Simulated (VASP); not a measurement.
A run of VASP 6.6.1:

The input INCAR:

```
ALGO     = Normal         # electronic algorithm
DIPOL    = 0.5 0.5 0.497
EDIFF    = 1E-6           # SCF threshold, eV
ENCUT    = 400            # plane-wave cutoff, eV
GGA      = PS             # functional
GGA_COMPAT= False        
IDIPOL   = 3            
ISIF     = 2              # what is computed and relaxed
ISMEAR   = 0              # smearing method
LASPH    = True           # aspherical terms in the spheres
LCHARG   = True           # write CHGCAR
LDIPOL   = True         
LELF     = True           # ELF
LREAL    = False          # projectors in reciprocal space
LVACPOTAV= True         
LVHAR    = True         
LWAVE    = False          # write WAVECAR
NBANDS   = 64             # bands
NELM     = 120            # most SCF steps
NELMDL   = -8           
PREC     = Accurate       # precision mode
SIGMA    = 0.05           # smearing width, eV
```

File KPOINTS:

```
k-points
0
Gamma
  5 5 1
```

The input POSCAR:

```
Cs2Pd3Br8
1.0
    5.3316240100      0.0000000000      0.0000000000
   -0.0007940900      5.3333199700      0.0000000000
    0.0000000000      0.0000000000     28.6912231661
Pd Br Cs
3 8 2
Direct
    0.4948808400      0.5012678400      0.3136847791
    0.4991831551      0.4998020656      0.4953970822
    0.4966585924      0.5008983149      0.6727202746
    0.4961925900      0.0011878200      0.3143286291
    0.9950681000      0.5013921900      0.3145775091
    0.5005718400      0.4987116300      0.4066744095
    0.4983681158     -0.0000498684      0.4987561103
    0.9988087807      0.5002880034      0.4988013287
    0.4973617516      0.5005395134      0.5841587144
    0.4971724394      0.0009209722      0.6835438939
    0.9968960230      0.5009235435      0.6835846565
    0.0002322400      0.9998166600      0.4080122895
    0.9976057647      0.0006985007      0.5932533048
```

Potentials or basis: VASP PAW PBE potentials, release 64 (Pd, Br, Cs_sv).

The run is started by

```console
$ cat potpaw_PBE.64/Pd/POTCAR potpaw_PBE.64/Br/POTCAR potpaw_PBE.64/Cs_sv/POTCAR > POTCAR
$ mpirun -np 1 vasp_std > vasp.out
```

Hardware: 1 thread of Intel(R) Xeon(R) Platinum 8259CL CPU @ 2.50GHz (Skylake/Cascade Lake), on a shared host.

Task: How long does it take, and how much memory?

Result: It took 23 min on 1 thread of Intel(R) Xeon(R) Platinum 8259CL CPU @ 2.50GHz (Skylake/Cascade Lake), on a shared host, peak memory 0.78 GiB. Counts: scf iterations 34, k points 13.
